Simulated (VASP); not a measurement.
# TiSe (Pm-3m) in VASP: further runs

TiSe is run at these levels: PBE+D3(BJ), PBE+D4; tasks: single point.

Program: VASP 6.6.1. These are calculated values, not measurements. Logs are shortened: lines on timing, memory, paths and dates and some standing lists are left out, and cuts for length are marked.

## Step 1: The cell of the first run

Symmetry: Pm-3m, No. 221, cubic system. Conventional cell: a = 3.158 Å, b = 3.158 Å, c = 3.158 Å, α = 90.00°, β = 90.00°, γ = 90.00°. Within 3.6 Å of Ti (site symmetry m-3m) lie 8 Se at 2.74 Å and 6 Ti at 3.16 Å. Se (site symmetry m-3m) has 8 Ti at 2.74 Å and 6 Se at 3.16 Å within 3.6 Å.

## Step 2: Single point, PBE+D3(BJ)

The input, INCAR:

```
PREC = Accurate
ENCUT = 500
EDIFF = 1E-6
ISMEAR = -1
SIGMA = 0.05
LREAL = False
LASPH = True
NELM = 120
ALGO = Normal
ISIF = 2
LWAVE = False
LCHARG = False
GGA = PE
IVDW = 12
NBANDS = 16
GGA_COMPAT = False
```

The input, KPOINTS:

```
Automatic mesh
0
Gamma
  8 8 8
```

The input, POSCAR:

```
TiSe
1.0
    3.1581166207      0.0000000000      0.0000000000
    0.0000000000      3.1581166207      0.0000000000
    0.0000000000      0.0000000000      3.1581166207
Ti Se
1 1
Direct
    0.0000000000      0.0000000000      0.0000000000
    0.5000000000      0.5000000000      0.5000000000
```

Potentials or basis: VASP PAW PBE potentials, release 64 (Ti_sv, Se).

On the command line:

```console
> cat potpaw_PBE.64/Ti_sv/POTCAR potpaw_PBE.64/Se/POTCAR > POTCAR
> mpirun -np 1 vasp_std > vasp.out
```

OUTCAR:

```text
PREC = Accurate
   ENCUT = 500
   EDIFF = 1E-6
   ISMEAR = -1
   LREAL = False
   LASPH = True
   NELM = 120
   ISIF = 2
   GGA = PE
   IVDW = 12
 IVDW          = 12

 ion  position               nearest neighbor table
   1  0.000  0.000  0.000-   2 2.74   2 2.74   2 2.74   2 2.74   2 2.74   2 2.74   2 2.74   2 2.74

   2  0.500  0.500  0.500-   1 2.74   1 2.74   1 2.74   1 2.74   1 2.74   1 2.74   1 2.74   1 2.74

  LATTYP: Found a simple cubic cell.
 ALAT       =     3.1581166207

  Lattice vectors:

 A1 = (   3.1581166207,   0.0000000000,   0.0000000000)
 A2 = (   0.0000000000,   3.1581166207,   0.0000000000)
 A3 = (   0.0000000000,   0.0000000000,   3.1581166207)

Analysis of symmetry for initial positions (statically):
=====================================================================
 Subroutine PRICEL returns:
 Original cell was already a primitive cell.

 Routine SETGRP: Setting up the symmetry group for a
 simple cubic supercell.

 Subroutine GETGRP returns: Found 48 space group operations
 (whereof 48 operations were pure point group operations)
 out of a pool of 48 trial point group operations.

The static configuration has the point symmetry O_h .

Analysis of symmetry for dynamics (positions and initial velocities):
=====================================================================
 Subroutine PRICEL returns:
 Original cell was already a primitive cell.

 Routine SETGRP: Setting up the symmetry group for a
 simple cubic supercell.

 Subroutine GETGRP returns: Found 48 space group operations
 (whereof 48 operations were pure point group operations)
 out of a pool of 48 trial point group operations.

The dynamic configuration has the point symmetry O_h .

 Subroutine INISYM returns: Found 48 space group operations
 (whereof 48 operations are pure point group operations),
 and found     1 'primitive' translations

----------------------------------------------------------------------------------------

                                     Primitive cell

  volume of cell :      31.4981

  direct lattice vectors                    reciprocal lattice vectors
     3.158116621  0.000000000  0.000000000     0.316644418  0.000000000  0.000000000
     0.000000000  3.158116621  0.000000000     0.000000000  0.316644418  0.000000000
     0.000000000  0.000000000  3.158116621     0.000000000  0.000000000  0.316644418

  length of vectors
     3.158116621  3.158116621  3.158116621     0.316644418  0.316644418  0.316644418

[... 79 lines left out ...]
   NELM   =    120;   NELMIN=  2; NELMDL= -5     # of ELM steps
   EDIFF  = 0.1E-05   stopping-criterion for ELM
   LREAL  =      F    real-space projection
   EDIFFG = 0.1E-04   stopping-criterion for IOM
   NSW    =      0    number of steps for IOM
   IBRION =     -1    ionic relax: 0-MD 1-quasi-New 2-CG
   NFREE  =      0    steps in history (QN), initial steepest desc. (CG)
   ISIF   =      2    stress and relaxation
   ISYM   =      2    0-nonsym 1-usesym 2-fastsym
   POTIM  = 0.5000    time-step for ionic-motion
   TEBEG  =    0.0;   TEEND  =   0.0 temperature during run
   PSTRESS=    0.0 pullay stress
   NELECT =      18.0000    total number of electrons
   NUPDOWN=      -1.0000    fix difference up-down
   EMIN   =  10.00;   EMAX   =-10.00  energy-range for DOS
   EFERMI =   0.00;   METHOD = LEGACY
   ISMEAR =    -1;   SIGMA  =   0.05  broadening in eV -4-tet -1-fermi 0-gaus
   EFERMI_NEDOS =   21; number of points for ismear=-14 and -15
   IALGO  =     38    algorithm
   IMIX   =      4    mixing-type and parameters
     AMIX     =   0.40;   BMIX     =  1.00
     AMIX_MAG =   1.60;   BMIX_MAG =  1.00
  volume/ion in A,a.u.               =      15.75       106.28
  Fermi-wavevector in a.u.,A,eV,Ry     =   1.358535  2.567259 25.111149  1.845617
  Thomas-Fermi vector in A             =   2.485360
   LORBIT       =      0    0 simple, 1 ext, 2 COOP (PROOUT), +10 PAW based schemes
   GGA     = PE    functional components
   LHFCALC =     F    Hartree Fock is set to
   AEXX    =    0.0000 exact exchange contribution
   IVDW    =    12    specifies the selected vdW correction
   LEPSILON=     F    determine dielectric tensor
   LRPA    =     F    only Hartree local field effects (RPA)
 non-spin polarized calculation
  energy-cutoff  :      500.00
  volume of cell :       31.50
 maximum number of plane-waves:       840
 NGX is ok and might be reduce to    24
   NGX = 11   NGY = 11   NGZ = 11

 number of electron      17.9999990 magnetization

 Free energy of the ion-electron system (eV)
  ---------------------------------------------------
  ext. energy  EPLUGINS =         0.00000000
  ---------------------------------------------------
  free energy    TOTEN  =       -13.01424548 eV

  energy without entropy =      -13.00784451  energy(sigma->0) =      -13.01104499

 E-fermi :   9.7198     XC(G=0): -11.8422

 val. band max:        9.7116256716   @ k =   0.2500   0.2500   0.2500
 cond. band min:       9.7402697916   @ k =   0.5000   0.2500   0.2500
 fundamental gap:      0.0286441200
 Fermi energy:         9.7198037953

 k-point     1 :       0.0000    0.0000    0.0000
  band No.  band energies     occupation
      1     -47.5821      2.00000
      2     -23.7886      2.00000
      3     -23.7886      2.00000
      4     -23.7886      2.00000
      5      -6.4712      2.00000
      6       7.7818      2.00000
[... 433 lines left out ...]
      3     -23.9184      2.00000
      4     -23.7811      2.00000
      5      -4.1120      2.00000
      6       3.1570      2.00000
[... 8 lines left out ...]
     15      18.3164      0.00000
     16      18.6560      0.00000

 [... further k-points ...]

------------------------ aborting loop because EDIFF is reached ----------------------------------------

 Edisp (eV)   -1.20874

 E8    (eV) :    -0.5347

  FORCE on cell =-STRESS in cart. coord.  units (eV):
  Direction    XX          YY          ZZ          XY          YZ          ZX
  --------------------------------------------------------------------------------------
  -------------------------------------------------------------------------------------
  Total      -0.16125    -0.16125    -0.16125     0.00000     0.00000     0.00000
  in kB      -8.20231    -8.20231    -8.20231     0.00000     0.00000     0.00000
  external pressure =       -8.20 kB  Pullay stress =        0.00 kB

 VOLUME and BASIS-vectors are now :
 -----------------------------------------------------------------------------
  energy-cutoff  :      500.00
  volume of cell :       31.50
      direct lattice vectors                 reciprocal lattice vectors
     3.158116621  0.000000000  0.000000000     0.316644418  0.000000000  0.000000000
     0.000000000  3.158116621  0.000000000     0.000000000  0.316644418  0.000000000
     0.000000000  0.000000000  3.158116621     0.000000000  0.000000000  0.316644418

 POSITION                                       TOTAL-FORCE (eV/Angst)
 -----------------------------------------------------------------------------------
      0.00000      0.00000      0.00000         0.000000      0.000000      0.000000
      1.57906      1.57906      1.57906         0.000000      0.000000      0.000000
 -----------------------------------------------------------------------------------
    total drift:                                0.000000      0.000000      0.000000

  FREE ENERGIE OF THE ION-ELECTRON SYSTEM (eV)
  ---------------------------------------------------
  free  energy   TOTEN  =       -14.2229850082 eV

  energy  without entropy=      -14.2165840423  energy(sigma->0) =      -14.21978453
```

OSZICAR:

```text
N       E                     dE             d eps       ncg     rms          rms(c)
DAV:   1     0.137258069141E+03    0.13726E+03   -0.88298E+03  1120   0.120E+03
DAV:   2    -0.637595243170E+01   -0.14363E+03   -0.13851E+03  1248   0.327E+02
DAV:   3    -0.142453890981E+02   -0.78694E+01   -0.77868E+01  1544   0.737E+01
DAV:   4    -0.144278528128E+02   -0.18246E+00   -0.18234E+00  1344   0.102E+01
DAV:   5    -0.144322823800E+02   -0.44296E-02   -0.44295E-02  1432   0.151E+00    0.102E+01
DAV:   6    -0.130911917424E+02    0.13411E+01   -0.63870E+00  1208   0.268E+01    0.348E+00
DAV:   7    -0.130211299656E+02    0.70062E-01   -0.45693E-01  1248   0.783E+00    0.243E+00
DAV:   8    -0.130223402219E+02   -0.12103E-02   -0.12228E-01  1440   0.330E+00    0.816E-01
DAV:   9    -0.130142681465E+02    0.80721E-02   -0.40451E-02  1224   0.230E+00    0.178E-01
DAV:  10    -0.130143790746E+02   -0.11093E-03   -0.10768E-03  1264   0.311E-01    0.179E-01
DAV:  11    -0.130142606107E+02    0.11846E-03   -0.79431E-04  1312   0.265E-01    0.311E-02
DAV:  12    -0.130142500221E+02    0.10589E-04   -0.55673E-05  1408   0.747E-02    0.213E-02
DAV:  13    -0.130142460907E+02    0.39315E-05   -0.68326E-06  1368   0.257E-02    0.633E-03
DAV:  14    -0.130142454758E+02    0.61488E-06   -0.13276E-06   840   0.112E-02
   1 F= -.14222985E+02 E0= -.14219785E+02  d E =-.640097E-02
```

Run time: 15 s. Hardware: 1 thread of Intel Xeon 8481C, shared host; peak memory 0.15 GiB.

Results:

```
Free energy                : -14.2230 eV
Pressure                   : -0.8 GPa
Band gap on the k mesh     : zero (bands 9 and 10 overlap by 4.07 eV)
Dispersion energy per atom : -0.604 eV
```

Levels at points of the mesh, in eV from the Fermi level:
```tsv
k point	band 7	band 8	band 9	band 10	band 11	band 12
(0.00, 0.00, 0.00)	-1.94	-1.66	-1.66	-1.66	1.41	1.41
(0.50, 0.00, 0.00)	-2.59	-2.59	-1.03	1.61	2.17	3.85
(0.50, 0.50, 0.00)	-6.16	-1.95	0.05	0.27	0.27	1.09
(0.50, 0.50, 0.50)	-6.50	-6.50	2.41	2.41	2.46	2.46
```

Caveat: three body term missing.

## Step 3: Single point, PBE+D3(BJ)

This run uses another cell than the first one, of 19.71 Å³/atom.

The input, INCAR:

```
SYSTEM = TiSe
ALGO = Normal
EDIFF = 1E-6
ENCUT = 500
GGA = PE
GGA_COMPAT = .FALSE.
ISIF = 2
ISMEAR = -1
IVDW = 12
LASPH = .TRUE.
LCHARG = .FALSE.
LREAL = .FALSE.
LWAVE = .FALSE.
NBANDS = 16
NELM = 120
PREC = Accurate
SIGMA = 0.05
```

The input, KPOINTS:

```
k-points
0
G
  8 8 8
  0 0 0
```

The input, POSCAR:

```
TiSe
1.0
    3.4034008100      0.0000000000      0.0000000000
    0.0000000000      3.4034008100      0.0000000000
    0.0000000000      0.0000000000      3.4034008100
Ti Se
1 1
Direct
    0.0000000000      0.0000000000      0.0000000000
    0.5000000000      0.5000000000      0.5000000000
```

Potentials or basis: VASP PAW PBE potentials, release 64 (Ti_sv, Se).

On the command line:

```console
> cat potpaw_PBE.64/Ti_sv/POTCAR potpaw_PBE.64/Se/POTCAR > POTCAR
> mpirun -np 1 vasp_std > vasp.out
```

It used 18 s of CPU time on 1 thread of Intel Xeon 8481C (shared host).

It converged, with:

```yaml
Free_energy: -13.6617 eV
Pressure: -18.1 GPa
Band_gap_on_the_k_mesh: zero (bands 9 and 10 overlap by 2.99 eV)
Dispersion_energy_per_atom: -0.480 eV
```

Levels at points of the mesh, in eV from the Fermi level:
| k point | band 7 | band 8 | band 9 | band 10 | band 11 | band 12 |
| --- | --- | --- | --- | --- | --- | --- |
| (0.00, 0.00, 0.00) | -1.68 | -1.68 | -1.35 | -1.35 | 1.01 | 1.01 |
| (0.50, 0.00, 0.00) | -2.23 | -2.23 | -0.76 | 1.14 | 1.46 | 2.61 |
| (0.50, 0.50, 0.00) | -5.20 | -1.51 | -0.38 | 0.25 | 0.25 | 0.51 |
| (0.50, 0.50, 0.50) | -5.24 | -5.24 | 1.64 | 1.64 | 2.26 | 2.26 |

Caveat: three body term missing; the cell stands under tension.

## Step 4: Single point, PBE+D4

This run uses another cell than the first one, of 15.93 Å³/atom.

INCAR, as its differences from that of step 3:

```diff
@@ -8,3 +8,3 @@
 ISMEAR = -1
-IVDW = 12
+IVDW = 13
 LASPH = .TRUE.
```

KPOINTS is that of step 3.

The input, POSCAR:

```
TiSe
1.0
    3.1704012015      0.0000000000      0.0000000000
    0.0000000000      3.1704012015      0.0000000000
    0.0000000000      0.0000000000      3.1704012015
Ti Se
1 1
Direct
    0.0000000000      0.0000000000      0.0000000000
    0.5000000000      0.5000000000      0.5000000000
```

Potentials or basis: VASP PAW PBE potentials, release 64 (Ti_sv, Se).

On the command line:

```console
> cat potpaw_PBE.64/Ti_sv/POTCAR potpaw_PBE.64/Se/POTCAR > POTCAR
> mpirun -np 1 vasp_std > vasp.out
```

OUTCAR:

```text
SYSTEM = TiSe
   EDIFF = 1E-6
   ENCUT = 500
   GGA = PE
   ISIF = 2
   ISMEAR = -1
   IVDW = 13
   LASPH = .TRUE.
   LREAL = .FALSE.
   NELM = 120
   PREC = Accurate

 ion  position               nearest neighbor table
   1  0.000  0.000  0.000-   2 2.75   2 2.75   2 2.75   2 2.75   2 2.75   2 2.75   2 2.75   2 2.75

   2  0.500  0.500  0.500-   1 2.75   1 2.75   1 2.75   1 2.75   1 2.75   1 2.75   1 2.75   1 2.75

  LATTYP: Found a simple cubic cell.
 ALAT       =     3.1704012015

  Lattice vectors:

 A1 = (   3.1704012015,   0.0000000000,   0.0000000000)
 A2 = (   0.0000000000,   3.1704012015,   0.0000000000)
 A3 = (   0.0000000000,   0.0000000000,   3.1704012015)

Analysis of symmetry for initial positions (statically):
=====================================================================
 Subroutine PRICEL returns:
 Original cell was already a primitive cell.

 Routine SETGRP: Setting up the symmetry group for a
 simple cubic supercell.

 Subroutine GETGRP returns: Found 48 space group operations
 (whereof 48 operations were pure point group operations)
 out of a pool of 48 trial point group operations.

The static configuration has the point symmetry O_h .

Analysis of symmetry for dynamics (positions and initial velocities):
=====================================================================
 Subroutine PRICEL returns:
 Original cell was already a primitive cell.

 Routine SETGRP: Setting up the symmetry group for a
 simple cubic supercell.

 Subroutine GETGRP returns: Found 48 space group operations
 (whereof 48 operations were pure point group operations)
 out of a pool of 48 trial point group operations.

The dynamic configuration has the point symmetry O_h .

 Subroutine INISYM returns: Found 48 space group operations
 (whereof 48 operations are pure point group operations),
 and found     1 'primitive' translations

----------------------------------------------------------------------------------------

[... 111 lines left out ...]
     AMIX     =   0.40;   BMIX     =  1.00
     AMIX_MAG =   1.60;   BMIX_MAG =  1.00
  volume/ion in A,a.u.               =      15.93       107.52
  Fermi-wavevector in a.u.,A,eV,Ry     =   1.353271  2.557311 24.916926  1.831342
  Thomas-Fermi vector in A             =   2.480540
   LORBIT       =      0    0 simple, 1 ext, 2 COOP (PROOUT), +10 PAW based schemes
   GGA     = PE    functional components
   LHFCALC =     F    Hartree Fock is set to
   AEXX    =    0.0000 exact exchange contribution
   IVDW    =    13    specifies the selected vdW correction
   LEPSILON=     F    determine dielectric tensor
   LRPA    =     F    only Hartree local field effects (RPA)
 non-spin polarized calculation
  energy-cutoff  :      500.00
  volume of cell :       31.87
 maximum number of plane-waves:       840
 NGX is ok and might be reduce to    24
   NGX = 11   NGY = 11   NGZ = 11

 number of electron      17.9999989 magnetization

 Free energy of the ion-electron system (eV)
  ---------------------------------------------------
  ext. energy  EPLUGINS =         0.00000000
  ---------------------------------------------------
  free energy    TOTEN  =       -13.02535779 eV

  energy without entropy =      -13.01889850  energy(sigma->0) =      -13.02212814

 E-fermi :   9.5738     XC(G=0): -11.7841

 val. band max:        9.5686254735   @ k =   0.2500   0.2500   0.2500
 cond. band min:       9.5981351231   @ k =   0.5000   0.2500   0.2500
 fundamental gap:      0.0295096496
 Fermi energy:         9.5738098276

 k-point     1 :       0.0000    0.0000    0.0000
  band No.  band energies     occupation
      1     -47.7514      2.00000
      2     -23.9584      2.00000
      3     -23.9584      2.00000
      4     -23.9584      2.00000
      5      -6.5358      2.00000
      6       7.6730      2.00000
[... 433 lines left out ...]
      3     -24.0826      2.00000
      4     -23.9513      2.00000
      5      -4.2183      2.00000
      6       3.0692      2.00000
[... 8 lines left out ...]
     15      18.0948      0.00000
     16      18.4254      0.00000

 [... further k-points ...]

------------------------ aborting loop because EDIFF is reached ----------------------------------------

  DFT-D4 for vdW energy calculation

  Edisp (eV):   -0.77579

  FORCE on cell =-STRESS in cart. coord.  units (eV):
  Direction    XX          YY          ZZ          XY          YZ          ZX
  --------------------------------------------------------------------------------------
  -------------------------------------------------------------------------------------
  Total       0.03716     0.03716     0.03716     0.00000     0.00000     0.00000
  in kB       1.86811     1.86811     1.86811     0.00000     0.00000     0.00000
  external pressure =        1.87 kB  Pullay stress =        0.00 kB

 VOLUME and BASIS-vectors are now :
 -----------------------------------------------------------------------------
  energy-cutoff  :      500.00
  volume of cell :       31.87
      direct lattice vectors                 reciprocal lattice vectors
     3.170401201  0.000000000  0.000000000     0.315417493  0.000000000  0.000000000
     0.000000000  3.170401201  0.000000000     0.000000000  0.315417493  0.000000000
     0.000000000  0.000000000  3.170401201     0.000000000  0.000000000  0.315417493

 POSITION                                       TOTAL-FORCE (eV/Angst)
 -----------------------------------------------------------------------------------
      0.00000      0.00000      0.00000         0.000000      0.000000      0.000000
      1.58520      1.58520      1.58520         0.000000      0.000000      0.000000
 -----------------------------------------------------------------------------------
    total drift:                                0.000000      0.000000      0.000000

  FREE ENERGIE OF THE ION-ELECTRON SYSTEM (eV)
  ---------------------------------------------------
  free  energy   TOTEN  =       -13.8011438107 eV

  energy  without entropy=      -13.7946845151  energy(sigma->0) =      -13.79791416
```

stdout:

```text
POSCAR found type information on POSCAR TiSe
 POSCAR found :  2 types and       2 ions
 scaLAPACK will be used
 LDA part: xc-table for (Slater+PW92), standard interpolation
 POSCAR, INCAR and KPOINTS ok, starting setup
 FFT: planning ... GRIDC
 FFT: planning ... GRID_SOFT
 FFT: planning ... GRID
 WAVECAR not read
 entering main loop
```

Wall time 8.8 s (1 thread of Intel Xeon 8481C, shared host); peak memory 0.15 GiB.

What came out:

```yaml
Free_energy: -13.8011 eV
Pressure: 0.2 GPa
Band_gap_on_the_k_mesh: zero (bands 9 and 10 overlap by 4.03 eV)
Dispersion_energy_per_atom: -0.388 eV
```

## Step 5: The runs side by side

| level | cell | gap on the mesh (eV) | pressure (GPa) |
| --- | --- | --- | --- |
| PBE+D3(BJ) | a = 3.158 Å, 2 atoms | none | -0.8 |
| PBE+D3(BJ) | a = 3.403 Å, 2 atoms | none | -18.1 |
| PBE+D4 | a = 3.170 Å, 2 atoms | none | 0.2 |

Alike in all rows: task single point; potentials or basis VASP PAW PBE potentials, release 64 (Ti_sv, Se); no spin polarisation; k mesh 8 × 8 × 8; cutoff (eV) 500; smearing fermi-dirac 0.05 eV.

Caveats: three body term missing (at least some runs); the cell stands under tension (at least some runs).

Absolute energies hang on the potentials; compare differences alone.

The gap in the log of VASP goes by the Fermi energy; the results here count the filled bands.